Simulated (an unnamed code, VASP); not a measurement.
## ZrO2: VASP beside the unnamed code

```
CELL_PARAMETERS angstrom
0.00000 2.53211 2.53211
2.53211 0.00000 2.53211
2.53211 2.53211 0.00000
ATOMIC_POSITIONS crystal
Zr 0.00000 0.00000 0.00000
O 0.23507 0.23507 0.26493
O 0.76493 0.76493 0.73507
```

Change from the starting cell: mode 4 frozen in at +0.000 Å and mode 9 at -0.076 Å (largest displacements).

Alike in both runs: task single point; functional PBEsol; k mesh 8 × 8 × 8; occupations gaussian, width 0.05 eV; no spin polarisation.

|  | VASP | unnamed code |
| --- | --- | --- |
| version | VASP 6.6.1 | unnamed code |
| potentials or method | VASP PAW PBE potentials, release 64 (Zr_sv, O), cutoff 600 eV | scalar-relativistic, plane waves, PAW |
| valence electrons in the cell | 24 | 24 |

VASP gave:

```
gap on the k mesh at the Fermi level (eV)                     : 3.26
least direct gap on the mesh (eV)                             : 3.63
pressure (GPa)                                                : 1.5
traceless stress, the component that is largest in VASP (GPa) : 5.58
rms of the force components (eV/Å)                            : 0.692
```

Task: Which values does the unnamed code return?

Result: gap on the k mesh at the Fermi level (eV): 3.27; least direct gap on the mesh (eV): 3.64; pressure (GPa): 1.3; traceless stress, the component that is largest in VASP (GPa): 5.44; rms of the force components (eV/Å): 0.688.

VASP's potentials were made for PBE, not for PBEsol, and the unnamed code warns of the same on its side. Atom by atom the forces differ by 0.004 eV/Å (rms over components). With one functional, cell and mesh, what is left measures potentials, basis and numerics.

Run times:

- unnamed code: 6.4 s of wall time on 1 thread of an Arm Neoverse N1, started by `dft run input.yaml --threads 1 --pin off --max-ram 2048MiB --backend cpu --events-out ev --progress --plain --runs-dir out`.

Each run was timed once on a shared host, so it is rough. A run may also have computed things that aren't shown. The unnamed code was a development build.
